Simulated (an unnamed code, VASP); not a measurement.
**One calculation of TaNbO, two programs**

File INCAR:

```
PREC = Accurate
ENCUT = 520
EDIFF = 1E-6
ISMEAR = 0
SIGMA = 0.1
LREAL = F
LASPH = T
NELM = 80
ALGO = Normal
ISIF = 2
LWAVE = F
LCHARG = T
GGA = PE
LELF = T
LVHAR = T
NBANDS = 22
```

Contents of KPOINTS:

```
regular mesh
0
Gamma
  6 6 4
```

The input POSCAR:

```
TaNbO
1.0
    2.9509502892      0.0000000000      0.0000000000
   -0.0303247282      3.2979743876      0.0000000000
   -0.4232574367     -0.3837995170      4.1250708835
Ta Nb O
1 1 1
Direct
    0.0000000000      0.0000000000      0.0000000000
    0.5000000000      0.5000000000      0.5000000000
    0.0000000000      0.0000000000      0.5000000000
```

Input for the unnamed code:

```yaml
crystal:
  lattice:
    - [2.9509502892, 0.0, 0.0]
    - [-0.0303247282, 3.2979743876, 0.0]
    - [-0.4232574367, -0.383799517, 4.1250708835]
  atoms:
    - { symbol: Ta, position: [0.0, 0.0, 0.0] }
    - { symbol: Nb, position: [0.5, 0.5, 0.5] }
    - { symbol: O, position: [0.0, 0.0, 0.5] }
basis:
  ecutwfc: 420
kpoints:
  mp_grid: { grid: [6, 6, 4] }
hamiltonian:
  xc: pbe
scf:
  occupations: { method: gaussian, width: 0.1 }
  lower_state_search: "off"
output:
  forces: true
  stress: true
  eigenvalues: true
```

Change from the starting cell: the structure that the rattled cell fell into.

Alike in both runs: task single point; functional PBE; k mesh 6 × 6 × 4; occupations gaussian, width 0.1 eV; no spin polarisation.

|  | VASP | unnamed code |
| --- | --- | --- |
| version | VASP 6.6.1 | unnamed code |
| potentials or method | VASP PAW PBE potentials, release 64 (Ta_pv, Nb_sv, O), cutoff 520 eV | scalar-relativistic, plane waves, PAW |
| valence electrons in the cell | 30 | 32 |

|  | VASP | unnamed code | unnamed code less VASP |
| --- | --- | --- | --- |
| gap on the k mesh at the Fermi level (eV) | none | none | - |
| pressure (GPa) | 8.4 | 8.4 | -0.01 |
| traceless stress, the component that is largest in VASP (GPa) | 16.60 | 16.17 | -0.436 |

A gap of «none» marks a metal or a gap that the smearing closes. VASP's potentials hold 30 valence electrons a cell and the unnamed code's 32, so a difference there can come from the potentials and not from the codes.

The k mesh is coarse, so the values compare programs but aren't converged. Neither program's run includes spin-orbit coupling.

Cost of the runs:

- unnamed code: 2.5 s of wall time on 1 thread of an Intel Xeon at 2.7 GHz, started by `dft run input.yaml --threads 1 --pin off --max-ram 2560MiB --backend cpu --events-out ev --progress --plain --runs-dir out`.

Each time is that of a single run on a shared host, so it is rough. A run may also have computed things that aren't shown. The unnamed code was a development build.
